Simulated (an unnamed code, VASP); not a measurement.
## One calculation of TiN, two programs

Contents of INCAR:

```
SYSTEM = TiN
ALGO = Normal
EDIFF = 1E-6
ENCUT = 600
GGA_COMPAT = .False.
ISIF = 2
ISMEAR = 1
LASPH = .True.
LCHARG = .False.
LREAL = Auto
LWAVE = .False.
NBANDS = 158
NELM = 120
PREC = Accurate
SIGMA = 0.1
```

The input KPOINTS:

```
k-points
0
Gamma
  3 3 3
  0 0 0
```

Contents of POSCAR:

```
TiN
1.0
   -4.2467410713      4.2467410713      4.2467410713
    4.2467410713     -4.2467410713      4.2467410713
    4.2467410713      4.2467410713     -4.2467410713
Ti N
16 16
Direct
    0.0000000000      0.0000000000      0.0000000000
    0.0000000000      0.2500000000      0.7500000000
    0.0000000000      0.5000000000      0.5000000000
    0.0000000000      0.7500000000      0.2500000000
    0.2500000000      0.0000000000      0.7500000000
    0.2500000000      0.2500000000      0.5000000000
    0.2500000000      0.5000000000      0.2500000000
    0.2500000000      0.7500000000      0.0000000000
    0.5000000000      0.0000000000      0.5000000000
    0.5000000000      0.2500000000      0.2500000000
    0.5000000000      0.5000000000      0.0000000000
    0.5000000000      0.7500000000      0.7500000000
    0.7500000000      0.0000000000      0.2500000000
    0.7500000000      0.2500000000      0.0000000000
    0.7500000000      0.5000000000      0.7500000000
    0.7500000000      0.7500000000      0.5000000000
    0.0000000000      0.0000000000      0.5000000000
    0.0000000000      0.2500000000      0.2500000000
    0.0000000000      0.5000000000      0.0000000000
    0.0000000000      0.7500000000      0.7500000000
    0.2500000000      0.0000000000      0.2500000000
    0.2500000000      0.2500000000      0.0000000000
    0.2500000000      0.5000000000      0.7500000000
    0.2500000000      0.7500000000      0.5000000000
    0.5000000000      0.0000000000      0.0000000000
    0.5000000000      0.2500000000      0.7500000000
    0.5000000000      0.5000000000      0.5000000000
    0.5000000000      0.7500000000      0.2500000000
    0.7500000000      0.0000000000      0.7500000000
    0.7500000000      0.2500000000      0.5000000000
    0.7500000000      0.5000000000      0.2500000000
    0.7500000000      0.7500000000      0.0000000000
```

Input for the unnamed code:

```yaml
crystal:
  lattice:
    - [-4.2467410713, 4.2467410713, 4.2467410713]
    - [4.2467410713, -4.2467410713, 4.2467410713]
    - [4.2467410713, 4.2467410713, -4.2467410713]
  atoms:
    - { symbol: Ti, position: [0.0, 0.0, 0.0] }
    - { symbol: Ti, position: [0.0, 0.25, 0.75] }
    - { symbol: Ti, position: [0.0, 0.5, 0.5] }
    - { symbol: Ti, position: [0.0, 0.75, 0.25] }
    - { symbol: Ti, position: [0.25, 0.0, 0.75] }
    - { symbol: Ti, position: [0.25, 0.25, 0.5] }
    - { symbol: Ti, position: [0.25, 0.5, 0.25] }
    - { symbol: Ti, position: [0.25, 0.75, 0.0] }
    - { symbol: Ti, position: [0.5, 0.0, 0.5] }
    - { symbol: Ti, position: [0.5, 0.25, 0.25] }
    - { symbol: Ti, position: [0.5, 0.5, 0.0] }
    - { symbol: Ti, position: [0.5, 0.75, 0.75] }
    - { symbol: Ti, position: [0.75, 0.0, 0.25] }
    - { symbol: Ti, position: [0.75, 0.25, 0.0] }
    - { symbol: Ti, position: [0.75, 0.5, 0.75] }
    - { symbol: Ti, position: [0.75, 0.75, 0.5] }
    - { symbol: "N", position: [0.0, 0.0, 0.5] }
    - { symbol: "N", position: [0.0, 0.25, 0.25] }
    - { symbol: "N", position: [0.0, 0.5, 0.0] }
    - { symbol: "N", position: [0.0, 0.75, 0.75] }
    - { symbol: "N", position: [0.25, 0.0, 0.25] }
    - { symbol: "N", position: [0.25, 0.25, 0.0] }
    - { symbol: "N", position: [0.25, 0.5, 0.75] }
    - { symbol: "N", position: [0.25, 0.75, 0.5] }
    - { symbol: "N", position: [0.5, 0.0, 0.0] }
    - { symbol: "N", position: [0.5, 0.25, 0.75] }
    - { symbol: "N", position: [0.5, 0.5, 0.5] }
    - { symbol: "N", position: [0.5, 0.75, 0.25] }
    - { symbol: "N", position: [0.75, 0.0, 0.75] }
    - { symbol: "N", position: [0.75, 0.25, 0.5] }
    - { symbol: "N", position: [0.75, 0.5, 0.25] }
    - { symbol: "N", position: [0.75, 0.75, 0.0] }
basis:
  ecutwfc: 420
  xc_grid: 2
hamiltonian:
  xc: lda
kpoints:
  mp_grid: { grid: [3, 3, 3] }
scf:
  occupations: { method: methfessel_paxton, width: 0.1 }
  max_iter: 120
output:
  forces: true
  stress: true
```

Alike in both runs: task single point; functional LDA; k mesh 3 × 3 × 3; occupations methfessel-paxton of order 1, width 0.1 eV; no spin polarisation.

```csv
,VASP,unnamed code
version,VASP 6.6.1,unnamed code
potentials or method,"VASP PAW LDA potentials, release 64 (Ti_sv, N)",plane-wave PAW DFT
plane-wave cutoff (eV),600,420
valence electrons in the cell,272,272
```

|  | VASP | unnamed code | unnamed code less VASP |
| --- | --- | --- | --- |
| pressure (GPa) | -14.2 | -15.1 | -0.93 |

LDA's correlation is that of Perdew and Zunger in VASP and of Perdew and Wang (1992) in the unnamed code.

Time and hardware:

- unnamed code: 6 s of wall time on 1 NVIDIA H100 GPU, with 2 threads of an AMD EPYC 7R13 (Zen 3).

Each run was timed once on a host shared with other jobs, which can slow it. A run may also have computed things that aren't shown. The unnamed code was a development build. These times show the scale of the cost.
